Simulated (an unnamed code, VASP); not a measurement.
**ScAl2P3 in VASP and in the unnamed code**

```
CELL_PARAMETERS angstrom
2.72705 1.57446 3.96701
-2.72705 1.57446 3.96701
0.00000 -3.14893 3.96701
ATOMIC_POSITIONS crystal
Sc 0.50000 0.50000 0.50000
Al 0.12631 0.12631 0.12631
Al 0.87369 0.87369 0.87369
P 0.50000 0.00000 0.50000
P 0.00000 0.50000 0.50000
P 0.50000 0.50000 0.00000
```

Change from the starting cell: species swapped into the Er2Fe3Cu type (R-3m, No. 166).

Alike in both runs: functional PBE; k mesh 12 × 12 × 12; occupations gaussian, width 0.1 eV; no spin polarisation.

The unnamed code relaxed the structure, and its values are those at the end. VASP's run is a single point on that final structure, the one shown.

|  | VASP | unnamed code |
| --- | --- | --- |
| version | VASP 6.6.1 | unnamed code |
| potentials or method | VASP PAW PBE potentials, release 64 (Sc_sv, Al, P) | scalar-relativistic, plane waves, PAW |
| plane-wave cutoff (eV) | 520 | 420 |
| valence electrons in the cell | 32 | 32 |

```tsv
	VASP	unnamed code	unnamed code less VASP
gap on the k mesh at the Fermi level (eV)	none	none	-
pressure (GPa)	0.1	0.0	-0.06
```

A gap of «none» marks a metal or a gap that the smearing closes.

Run times:

- unnamed code: 6.8 min of wall time on 1 thread of an Intel Xeon at 2.5 GHz (Skylake/Cascade Lake), started by `dft run input.yaml --threads 1 --pin off --max-ram 2560MiB --backend cpu --events-out ev --progress --plain --runs-dir out`.

Each time is that of a single run on a host shared with other jobs, which can slow it. The unnamed code's time covers its whole relaxation, of 7 steps. The unnamed code was a development build.
